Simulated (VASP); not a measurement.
Here is a VASP 6.6.1 calculation.

File POSCAR:

```
ZrB2
1.0
    3.1464725308      0.0000000000      0.0000000000
   -1.5732362654      2.7249251440      0.0000000000
    0.0000000000      0.0000000000      3.5117599308
Zr B
1 2
Direct
    0.0000000000      0.0000000000      0.0000000000
    0.3333333333      0.6666666667      0.5000000000
    0.6666666667      0.3333333333      0.5000000000
```

Contents of INCAR.step1:

```
SYSTEM = ZrB2
ALGO = Normal
EDIFF = 1E-4
ENCUT = 520
GGA = PE
ISMEAR = 0
LASPH = .TRUE.
LCHARG = .FALSE.
LREAL = .FALSE.
LWAVE = .TRUE.
NBANDS = 16
NELM = 100
PREC = Accurate
SIGMA = 0.05
```

INCAR.step2

```
SYSTEM = ZrB2
ALGO = Normal
BPARAM = 11.95
CPARAM = 0.0093
EDIFF = 1E-6
ENCUT = 520
ISIF = 2
ISMEAR = 0
ISTART = 1
IVDW_NL = 2
LASPH = .TRUE.
LCHARG = .FALSE.
LMIXTAU = .TRUE.
LREAL = .FALSE.
LUSE_VDW = .TRUE.
LWAVE = .FALSE.
METAGGA = R2SCAN
NBANDS = 16
NELM = 100
PREC = Accurate
SIGMA = 0.05
```

Contents of KPOINTS:

```
k-points
0
G
  8 8 8
  0 0 0
```

Potentials or basis: VASP PAW PBE potentials, release 64 (Zr_sv, B).

Command:

```bash
$ cat potpaw_PBE.64/Zr_sv/POTCAR potpaw_PBE.64/B/POTCAR > POTCAR
$ cp INCAR.step1 INCAR
$ mpirun -np 1 vasp_std > vasp.out
$ cp INCAR.step2 INCAR
$ mpirun -np 1 vasp_std > vasp.out
```

Problem. What does it give for the band gap on the k mesh?

Solution. Zero (bands 9 and 10 overlap by 0.67 eV).

Problem. What does it give for the pressure?

Solution. 5.4 GPa.

Caveat: the cell stands under pressure; the PAW data sets were made with another functional, which shifts forces and pressure a little.

Cost: the VASP run behind this (3 atoms in its input) took 43 s (wall time) on one MPI rank of Intel Xeon 6975P-C (Granite Rapids). The host was shared with other jobs, which can slow a run.
